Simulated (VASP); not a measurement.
A run of VASP 6.6.1 is set up as follows.

Contents of INCAR:

```
PREC = Accurate ; ENCUT = 750
EDIFF = 1E-6 ; ISMEAR = 0
SIGMA = 0.2 ; LREAL = F
LASPH = T ; NELM = 120
ALGO = Normal ; ISIF = 2
LWAVE = F ; LCHARG = F
GGA = PE ; NBANDS = 14
GGA_COMPAT = F
```

File KPOINTS:

```
Automatic mesh
0
Gamma
  5 5 4
```

File POSCAR:

```
Li3H2
1.0
    3.7872925568      0.0000000000      0.0000000000
   -1.8936462784      3.2798915658      0.0000000000
    0.0000000000      0.0000000000      3.9101296275
Li H
3 2
Direct
    0.0000000000      0.0000000000      0.0000000000
    0.3333333333      0.6666666667      0.3284418299
    0.6666666667      0.3333333333      0.6715581701
    0.3333333333      0.6666666667      0.8035993643
    0.6666666667      0.3333333333      0.1964006357
```

Potentials or basis: VASP PAW PBE potentials, release 64 (Li_sv, H).

Run with:

```bash
$ cat potpaw_PBE.64/Li_sv/POTCAR potpaw_PBE.64/H/POTCAR > POTCAR
$ mpirun -np 1 vasp_std > vasp.out
```

Predict the largest force.

0.004 eV/Å.

Predict the band gap on the k mesh.

zero (an odd number of electrons rules out a gap without spin polarisation).

What does it give for the pressure?

-0.4 GPa.

Forces in eV/Å, atoms in the order of the input:
```
Li   0.000  0.000  0.000
Li   0.000  0.000  0.004
Li   0.000  0.000 -0.004
H    0.000  0.000  0.003
H    0.000  0.000 -0.003
```

Caveat: the k points lie up to 0.40 Å⁻¹ apart, too coarse for converged energies and pressures of a metal.

Timing: the PBE single point behind this (5 atoms in its input) took 19 s of wall time on one MPI rank of Intel Xeon 8481C. The host was shared, so the time is rough.
